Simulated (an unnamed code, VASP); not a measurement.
**Two plane-wave programs on Ca**

```
Ca
1.0
     6.49899    0.00000    0.00000
    -3.24949    5.62829    0.00000
     0.00000    0.00000    3.86224
Ca
3
Direct
  0.00000 0.00000 0.00000
  0.33333 0.66667 0.50000
  0.66667 0.33333 0.50000
```

Alike in both runs: task single point; functional r2SCAN; k mesh 7 × 7 × 10; occupations fermi-dirac, width 0.1 eV; no spin polarisation.

```csv
,VASP,unnamed code
version,VASP 6.6.1,unnamed code
potentials or method,"VASP PAW PBE potentials, release 64 (Ca_sv)","plane waves (500 eV) with PAW, scalar-relativistic"
plane-wave cutoff (eV),550,500
valence electrons in the cell,30,30
```

VASP gave:

- pressure (GPa): -1.1
- traceless stress, the component that is largest in VASP (GPa): 0.17

Question: Estimate the unnamed code's values.

Answer: Pressure (GPa): -1.2; traceless stress, the component that is largest in VASP (GPa): 0.17.

VASP's potentials were made for PBE, not for r2SCAN. The functional is the same, so the differences come from potentials, cutoffs and numerics.

How long it took:

- unnamed code: 24 s of wall time on 1 thread of an Intel Xeon Platinum 8259CL (Skylake/Cascade Lake), started by `dft run input.yaml --threads 1 --pin off --max-ram 3584MiB --backend cpu --events-out ev --progress --plain --runs-dir out`.

Each run was timed once on a shared host, so it is rough. A run may also have computed things that aren't shown. The unnamed code was a development build. These times show the scale of the cost.
